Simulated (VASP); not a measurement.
# Al4Ni3Pd (P4/mmm) in VASP: single point with PBE+U

Aim: the single point of Al4Ni3Pd with PBE+U.

Program: VASP 6.6.1. These are calculated values, not measurements. Logs are shortened: lines on timing, memory, paths and dates and some standing lists are left out, and cuts for length are marked.

## 1. The cell of the first run

Symmetry: P4/mmm, No. 123, tetragonal system. Conventional cell: a = 2.835 Å, b = 2.835 Å, c = 11.529 Å, α = 90.00°, β = 90.00°, γ = 90.00°. Within 3.3 Å of Al (site symmetry 4mm) lie 4 Ni at 2.43 Å and 4 Pd at 2.58 Å and 6 Al at 2.76 to 3.24 Å. Al (site symmetry 4mm) has 8 Ni at 2.43 to 2.44 Å and 6 Al at 2.76 to 2.84 Å within 3.2 Å. Within 3.2 Å of Ni (site symmetry 4mm) lie 8 Al at 2.43 Å and 5 Ni at 2.77 to 2.84 Å and 1 Pd at 3.00 Å. Ni (site symmetry 4/mmm) has 8 Al at 2.44 Å and 6 Ni at 2.77 to 2.84 Å within 3.2 Å. Pd (site symmetry 4/mmm) has 8 Al at 2.58 Å and 4 Pd at 2.84 Å and 2 Ni at 3.00 Å within 3.4 Å.

## 2. Single point, PBE+U

The input, INCAR:

```
PREC = Accurate
ENCUT = 600
EDIFF = 1E-6
ISMEAR = 0
SIGMA = 0.1
LREAL = False
LASPH = True
NELM = 200
ALGO = Normal
ISIF = 2
LWAVE = False
LCHARG = True
LMAXMIX = 4
LDAU = True
LDAUTYPE = 2
LDAUL = -1 2 -1
LDAUU = 0 5 0
LDAUJ = 0 0 0
LDAUPRINT = 1
GGA = PE
LELF = True
LVHAR = True
NBANDS = 36
GGA_COMPAT = False
```

The input, KPOINTS:

```
regular mesh
0
Gamma
  12 12 4
```

The input, POSCAR:

```
Al4Ni3Pd
1.0
    2.8351640894      0.0000000000      0.0000000000
    0.0000000000      2.8351640894      0.0000000000
    0.0000000000      0.0000000000     11.5288734295
Al Ni Pd
4 3 1
Direct
    0.0000000000      0.0000000000      0.8595084677
    0.0000000000      0.0000000000      0.1404915323
    0.0000000000      0.0000000000      0.3799442749
    0.0000000000      0.0000000000      0.6200557251
    0.5000000000      0.5000000000      0.2601578805
    0.5000000000      0.5000000000      0.5000000000
    0.5000000000      0.5000000000      0.7398421195
    0.5000000000      0.5000000000      0.0000000000
```

Potentials or basis: VASP PAW PBE potentials, release 64 (Al, Ni, Pd).

Run with:

```console
cat potpaw_PBE.64/Al/POTCAR potpaw_PBE.64/Ni/POTCAR potpaw_PBE.64/Pd/POTCAR > POTCAR
mpirun -np 1 vasp_std > vasp.out
```

OUTCAR:

```text
PREC = Accurate
   ENCUT = 600
   EDIFF = 1E-6
   ISMEAR = 0
   LREAL = False
   LASPH = True
   NELM = 200
   ISIF = 2
   GGA = PE

 ion  position               nearest neighbor table
   1  0.000  0.000  0.860-   7 2.43   7 2.43   7 2.43   7 2.43   8 2.58   8 2.58   8 2.58   8 2.58
                             4 2.76   2 3.24
   2  0.000  0.000  0.140-   5 2.43   5 2.43   5 2.43   5 2.43   8 2.58   8 2.58   8 2.58   8 2.58
                             3 2.76   1 3.24
   3  0.000  0.000  0.380-   5 2.43   5 2.43   5 2.43   5 2.43   6 2.44   6 2.44   6 2.44   6 2.44
                             2 2.76   4 2.77
   4  0.000  0.000  0.620-   7 2.43   7 2.43   7 2.43   7 2.43   6 2.44   6 2.44   6 2.44   6 2.44
                             1 2.76   3 2.77
   5  0.500  0.500  0.260-   2 2.43   2 2.43   2 2.43   2 2.43   3 2.43   3 2.43   3 2.43   3 2.43
                             6 2.77   8 3.00
   6  0.500  0.500  0.500-   3 2.44   4 2.44   3 2.44   4 2.44   3 2.44   4 2.44   3 2.44   4 2.44
                             5 2.77   7 2.77
   7  0.500  0.500  0.740-   1 2.43   1 2.43   1 2.43   1 2.43   4 2.43   4 2.43   4 2.43   4 2.43
                             6 2.77   8 3.00
   8  0.500  0.500  0.000-   1 2.58   2 2.58   1 2.58   2 2.58   1 2.58   2 2.58   1 2.58   2 2.58
                             5 3.00   7 3.00

  LATTYP: Found a simple tetragonal cell.
 ALAT       =     2.8351640894
 C/A-ratio  =     4.0663866591

  Lattice vectors:

 A1 = (   2.8351640894,   0.0000000000,   0.0000000000)
 A2 = (   0.0000000000,   2.8351640894,   0.0000000000)
 A3 = (   0.0000000000,   0.0000000000,  11.5288734295)

Analysis of symmetry for initial positions (statically):
=====================================================================
 Subroutine PRICEL returns:
 Original cell was already a primitive cell.

 Routine SETGRP: Setting up the symmetry group for a
 simple tetragonal supercell.

 Subroutine GETGRP returns: Found 16 space group operations
 (whereof 16 operations were pure point group operations)
 out of a pool of 16 trial point group operations.

The static configuration has the point symmetry D_4h.

Analysis of symmetry for dynamics (positions and initial velocities):
=====================================================================
 Subroutine PRICEL returns:
 Original cell was already a primitive cell.

 Routine SETGRP: Setting up the symmetry group for a
 simple tetragonal supercell.

 Subroutine GETGRP returns: Found 16 space group operations
 (whereof 16 operations were pure point group operations)
 out of a pool of 16 trial point group operations.

The dynamic configuration has the point symmetry D_4h.

 Subroutine INISYM returns: Found 16 space group operations
 (whereof 16 operations are pure point group operations),
 and found     1 'primitive' translations

----------------------------------------------------------------------------------------

                                     Primitive cell

  volume of cell :      92.6709

  direct lattice vectors                    reciprocal lattice vectors
     2.835164089  0.000000000  0.000000000     0.352713271  0.000000000  0.000000000
     0.000000000  2.835164089  0.000000000     0.000000000  0.352713271  0.000000000
     0.000000000  0.000000000 11.528873430     0.000000000  0.000000000  0.086738744

  length of vectors
     2.835164089  2.835164089 11.528873430     0.352713271  0.352713271  0.086738744

  position of ions in fractional coordinates (direct lattice)
     0.000000000  0.000000000  0.859508468
     0.000000000  0.000000000  0.140491532
[... 51 lines left out ...]
  0.416667  0.000000  0.000000      4.000000
[... 16 lines left out ...]
  0.333333  0.333333  0.000000      4.000000
  0.416667  0.333333  0.000000      8.000000
 [... further k-points ...]
   k-points           NKPTS =     84   k-points in BZ     NKDIM =     84   number of bands    NBANDS=     36
   number of dos      NEDOS =    301   number of ions     NIONS =      8
   total plane-waves  NPLWV =  55296
   dimension x,y,z NGX =    24 NGY =   24 NGZ =   96
   dimension x,y,z NGXF=    48 NGYF=   48 NGZF=  192
   ions per type =               4   3   1
   NGX,Y,Z   is equivalent  to a cutoff of  14.07, 14.07, 13.84 a.u.
   NGXF,Y,Z  is equivalent  to a cutoff of  28.15, 28.15, 27.69 a.u.
 SYSTEM =  unknown system
   PREC   = accura    normal or accurate (medium, high low for compatibility)
   ISTART =      0    job   : 0-new  1-cont  2-samecut
   ICHARG =      2    charge: 1-file 2-atom 10-const
   ISPIN  =      1    spin polarized calculation?
   LNONCOLLINEAR =      F non collinear calculations
   LSORBIT =      F    spin-orbit coupling
   LASPH  =      T    aspherical Exc in radial PAW
   ENCUT  =  600.0 eV  44.10 Ry    6.64 a.u.   5.66  5.66 23.03*2*pi/ulx,y,z
   NELM   =    200;   NELMIN=  2; NELMDL= -5     # of ELM steps
   EDIFF  = 0.1E-05   stopping-criterion for ELM
   LREAL  =      F    real-space projection
   EDIFFG = 0.1E-04   stopping-criterion for IOM
   NSW    =      0    number of steps for IOM
   IBRION =     -1    ionic relax: 0-MD 1-quasi-New 2-CG
   NFREE  =      0    steps in history (QN), initial steepest desc. (CG)
   ISIF   =      2    stress and relaxation
   ISYM   =      2    0-nonsym 1-usesym 2-fastsym
   POTIM  = 0.5000    time-step for ionic-motion
   TEBEG  =    0.0;   TEEND  =   0.0 temperature during run
   PSTRESS=    0.0 pullay stress
   NELECT =      52.0000    total number of electrons
   NUPDOWN=      -1.0000    fix difference up-down
   EMIN   =  10.00;   EMAX   =-10.00  energy-range for DOS
   EFERMI =   0.00;   METHOD = LEGACY
   ISMEAR =     0;   SIGMA  =   0.10  broadening in eV -4-tet -1-fermi 0-gaus
   EFERMI_NEDOS =   21; number of points for ismear=-14 and -15
   IALGO  =     38    algorithm
   IMIX   =      4    mixing-type and parameters
     AMIX     =   0.40;   BMIX     =  1.00
     AMIX_MAG =   1.60;   BMIX_MAG =  1.00
  volume/ion in A,a.u.               =      11.58        78.17
  Fermi-wavevector in a.u.,A,eV,Ry     =   1.350294  2.551685 24.807402  1.823293
  Thomas-Fermi vector in A             =   2.477810
   LORBIT       =      0    0 simple, 1 ext, 2 COOP (PROOUT), +10 PAW based schemes
 LDA+U is selected, type is set to LDAUTYPE =  2
   angular momentum for each species LDAUL =    -1    2   -1
   U (eV)           for each species LDAUU =   0.0  5.0  0.0
   J (eV)           for each species LDAUJ =   0.0  0.0  0.0
   GGA     = PE    functional components
   LHFCALC =     F    Hartree Fock is set to
   AEXX    =    0.0000 exact exchange contribution
   IVDW    =     0    specifies the selected vdW correction
   LEPSILON=     F    determine dielectric tensor
   LRPA    =     F    only Hartree local field effects (RPA)
 non-spin polarized calculation
 Gauss-broadening in eV      SIGMA  =   0.10
  energy-cutoff  :      600.00
  volume of cell :       92.67
 maximum number of plane-waves:      3124
 NGX is ok and might be reduce to    24
   NGX = 11   NGY = 11   NGZ = 47

atom =   5  type =  2  l = 2

 onsite density matrix

spin component  1
[... 83 lines left out ...]
  o =  0.8800  v =  0.0000 -0.0000  0.0000 -0.0000  1.0000  0.0000  0.0000  0.0000  0.0000  0.0000      0.0000  0.0000  0.0000  0.0000  0.0000  0.0000  0.0000  0.0000  0.0000  0.0000
  o =  0.8800  v =  0.0000  0.0000  0.0000  0.0000  0.0000  0.0000 -0.0000  0.0000 -0.0000  1.0000      0.0000  0.0000  0.0000  0.0000  0.0000  0.0000  0.0000  0.0000  0.0000  0.0000
  o =  0.8823  v =  0.0000  0.0000  0.0000  0.0000  0.0000  1.0000  0.0000  0.0000  0.0000  0.0000      0.0000  0.0000  0.0000  0.0000  0.0000  0.0000  0.0000  0.0000  0.0000  0.0000
  o =  0.8823  v =  1.0000  0.0000  0.0000  0.0000  0.0000  0.0000  0.0000  0.0000  0.0000  0.0000      0.0000  0.0000  0.0000  0.0000  0.0000  0.0000  0.0000  0.0000  0.0000  0.0000
  o =  0.8835  v =  0.0000 -0.9975  0.0000  0.0704 -0.0000  0.0000  0.0000  0.0000  0.0000  0.0000      0.0000  0.0000  0.0000  0.0000  0.0000  0.0000  0.0000  0.0000  0.0000  0.0000
  o =  0.8835  v =  0.0000  0.0000  0.0000  0.0000  0.0000  0.0000 -0.9975  0.0000  0.0704 -0.0000      0.0000  0.0000  0.0000  0.0000  0.0000  0.0000  0.0000  0.0000  0.0000  0.0000
  o =  0.8835  v =  0.0000  0.0704 -0.0000  0.9975  0.0000  0.0000  0.0000  0.0000  0.0000  0.0000      0.0000  0.0000  0.0000  0.0000  0.0000  0.0000  0.0000  0.0000  0.0000  0.0000
  o =  0.8835  v =  0.0000  0.0000  0.0000  0.0000  0.0000  0.0000  0.0704 -0.0000  0.9975  0.0000      0.0000  0.0000  0.0000  0.0000  0.0000  0.0000  0.0000  0.0000  0.0000  0.0000
  o =  0.8856  v =  0.0000  0.0000  0.0000  0.0000  0.0000  0.0000 -0.0000 -1.0000 -0.0000  0.0000      0.0000  0.0000  0.0000  0.0000  0.0000  0.0000  0.0000  0.0000  0.0000  0.0000
  o =  0.8856  v =  0.0000 -0.0000 -1.0000 -0.0000  0.0000  0.0000  0.0000  0.0000  0.0000  0.0000      0.0000  0.0000  0.0000  0.0000  0.0000  0.0000  0.0000  0.0000  0.0000  0.0000

 number of electron      52.0000009 magnetization

 Free energy of the ion-electron system (eV)
  ---------------------------------------------------
  ext. energy  EPLUGINS =         0.00000000
  ---------------------------------------------------
  free energy    TOTEN  =       -33.18885009 eV

  energy without entropy =      -33.17344498  energy(sigma->0) =      -33.18114753

 E-fermi :  10.9581     XC(G=0): -12.4040

 val. band max:       10.9520891160   @ k =   0.3333   0.1667   0.0000
 cond. band min:      10.9631227429   @ k =   0.3333   0.0833   0.2500
 fundamental gap:      0.0110336269
 Fermi energy:        10.9581009047

 k-point     1 :       0.0000    0.0000    0.0000
  band No.  band energies     occupation
      1      -0.3022      2.00000
      2       0.7890      2.00000
      3       0.9153      2.00000
      4       3.7740      2.00000
      5       3.9506      2.00000
      6       5.3011      2.00000
[... 925 lines left out ...]
     35      16.0921      0.00000
     36      16.7330      0.00000

 [... further k-points ...]
[... 5 lines left out ...]
  --------------------------------------------------------------------------------------
  -------------------------------------------------------------------------------------
  Total        7.2147920      7.2147920      7.0698736      0.0000000      0.0000000      0.0000000
  in kB      124.7358033    124.7358033    122.2303238      0.0000000      0.0000000      0.0000000
  external PRESSURE =     123.9006435 kB  Pullay stress =       0.0000000 kB

 VOLUME and BASIS-vectors are now :
 -----------------------------------------------------------------------------
  energy-cutoff  :      600.00
  volume of cell :       92.67
      direct lattice vectors                 reciprocal lattice vectors
     2.835164089  0.000000000  0.000000000     0.352713271  0.000000000  0.000000000
     0.000000000  2.835164089  0.000000000     0.000000000  0.352713271  0.000000000
     0.000000000  0.000000000 11.528873430     0.000000000  0.000000000  0.086738744

 POSITION                                       TOTAL-FORCE (eV/Angst)
 -----------------------------------------------------------------------------------
      0.00000      0.00000      9.90916        -0.000000      0.000000     -0.375468
      0.00000      0.00000      1.61971        -0.000000      0.000000      0.375468
      0.00000      0.00000      4.38033        -0.000000      0.000000     -0.007014
      0.00000      0.00000      7.14854         0.000000     -0.000000      0.007014
      1.41758      1.41758      2.99933        -0.000000      0.000000     -0.026653
      1.41758      1.41758      5.76444        -0.000000      0.000000      0.000000
      1.41758      1.41758      8.52955        -0.000000      0.000000      0.026653
      1.41758      1.41758      0.00000        -0.000000      0.000000      0.000000
 -----------------------------------------------------------------------------------
    total drift:                                0.000000     -0.000000      0.000000

  FREE ENERGIE OF THE ION-ELECTRON SYSTEM (eV)
  ---------------------------------------------------
  free  energy   TOTEN  =       -33.1888500896 eV

  energy  without entropy=      -33.1734449773  energy(sigma->0) =      -33.18114753
```

Wall time 9.8 min (1 thread of Intel Xeon 8259CL, shared host); peak memory 0.45 GiB.

Results:

* Free energy: -33.1889 eV
* Pressure: 12.4 GPa
* Largest force: 0.375 eV/Å
* Band gap on the k mesh: zero (bands 26 and 27 overlap by 2.58 eV)

Forces in eV/Å, atoms in the order of the input:
```
Al   0.000  0.000 -0.375
Al   0.000  0.000  0.375
Al   0.000  0.000 -0.007
Al   0.000  0.000  0.007
Ni   0.000  0.000 -0.027
Ni   0.000  0.000  0.000
Ni   0.000  0.000  0.027
Pd   0.000  0.000  0.000
```

Eigenvalues of the final occupation matrices:
```
    site  spin  trace               eigenvalues
site 5 d     1   4.41  0.88 0.88 0.88 0.88 0.89
site 5 d     2   4.41  0.88 0.88 0.88 0.88 0.89
site 6 d     1   4.41  0.87 0.88 0.88 0.89 0.89
site 6 d     2   4.41  0.87 0.88 0.88 0.89 0.89
site 7 d     1   4.41  0.88 0.88 0.88 0.88 0.89
site 7 d     2   4.41  0.88 0.88 0.88 0.88 0.89
```

Caveat: the cell stands under pressure; U without spin polarisation on a metal has little footing; the U is typed as a test and isn't derived for this compound. Spin polarisation is off, so any magnetic state and its effect on volume and gap are missing.
